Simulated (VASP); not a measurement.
Crystal: As.

```
CELL_PARAMETERS angstrom
5.27053 0.00000 0.00000
0.00000 5.27053 0.00000
0.00000 0.00000 5.27053
ATOMIC_POSITIONS crystal
As 0.00000 0.00000 0.00000
As 0.50000 0.50000 0.50000
As 0.25000 0.00000 0.50000
As 0.75000 0.00000 0.50000
As 0.50000 0.25000 0.00000
As 0.50000 0.75000 0.00000
As 0.00000 0.50000 0.25000
As 0.00000 0.50000 0.75000
```

```yaml
Program: VASP 6.6.1
Task: relaxation of cell and atoms
Functional: BLYP
Potentials_or_basis: VASP PAW PBE potentials, release 64 (As)
Cutoff: 500 eV
k_mesh: 5 × 5 × 5
Occupations: fermi-dirac, width 0.1 eV
Spin: no spin polarisation
```

At the start: pressure 15.3 GPa; volume 18.30 Å³/atom.

Problem. How do energy, volume and symmetry change on relaxing?

Solution. Over 5 steps the energy falls by 144.0 meV/atom and the volume is 21.80 Å³/atom (+19.1 %); space group Pm-3n (No. 223, to 0.1 Å) before and after.

The path:
```tsv
step	energy change (eV)	largest force (eV/Å)	pressure (GPa)	volume (Å³)
1	0.0000	0.0000	15.33	146.41
2	-1.0081	0.0000	-3.53	186.73
3	-1.1516	0.0000	0.08	174.21
4	-1.1516	0.0000	-0.12	174.80
5	-1.1517	0.0000	0.01	174.42
```

Final structure:
```xyz
8
Lattice="5.5872 0.0000 0.0000 0.0000 5.5872 0.0000 0.0000 0.0000 5.5872" Properties=species:S:1:pos:R:3 pbc="T T T"
As    0.0000    0.0000    5.5872
As    2.7936    2.7936    2.7936
As    1.3968    5.5872    2.7936
As    4.1904    0.0000    2.7936
As    2.7936    1.3968    0.0000
As    2.7936    4.1904    5.5872
As    0.0000    2.7936    1.3968
As    0.0000    2.7936    4.1904
```

Caveat: the volume moved by over 15 % at a fixed basis, so the end points are rough; the PAW data sets were made with another functional, which shifts forces and pressure a little.

The BLYP cell relaxation behind this (8 atoms in its input) needed 5.7 min of wall time on one MPI rank of Intel Xeon 8481C. Command: `mpirun -np 1 vasp_std > vasp.out`. The host was shared with other jobs.
